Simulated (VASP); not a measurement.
A run of VASP 6.6.1 is set up as follows.

File INCAR:

```
SYSTEM = HfMo
PREC = Accurate ; ENCUT = 520
EDIFF = 1E-6 ; ISMEAR = -1
SIGMA = 0.05 ; LREAL = .False.
LASPH = .True. ; NELM = 100
ALGO = Fast ; ISIF = 2
LWAVE = .False. ; LCHARG = .False.
GGA = PE ; NBANDS = 19
```

The input KPOINTS:

```
Automatic mesh
0
Gamma
  10 10 6
  0 0 0
```

The input POSCAR:

```
HfMo
1.0
    1.6822937377     -2.4512396689      0.0000000000
    1.6822937377      2.4512396689      0.0000000000
    0.0000000000      0.0000000000      4.4593098518
Hf Mo
1 1
Direct
    0.0000000000      0.0000000000      0.0000000000
    0.5000000000      0.5000000000      0.5000000000
```

Potentials or basis: VASP PAW PBE potentials, release 64 (Hf_pv, Mo_sv).

The run is started by

```console
$ cat potpaw_PBE.64/Hf_pv/POTCAR potpaw_PBE.64/Mo_sv/POTCAR > POTCAR
$ mpirun -np 1 vasp_std > vasp.out
```

Task: Predict the band gap on the k mesh.

Result: Zero (bands 12 and 13 overlap by 2.52 eV).

Task: What does it give for the pressure?

Result: -0.3 GPa.

Stress tensor (GPa, compression positive):
```
-0.24  0.00  0.00
 0.00 -0.14  0.00
 0.00  0.00 -0.57
```

Caveat: spin-orbit coupling is left out, which moves the levels of the heavy elements.

The PBE single point behind this (2 atoms in its input) needed 1.9 min of wall time on one MPI rank of AMD EPYC 7R13. The host was shared with other jobs.
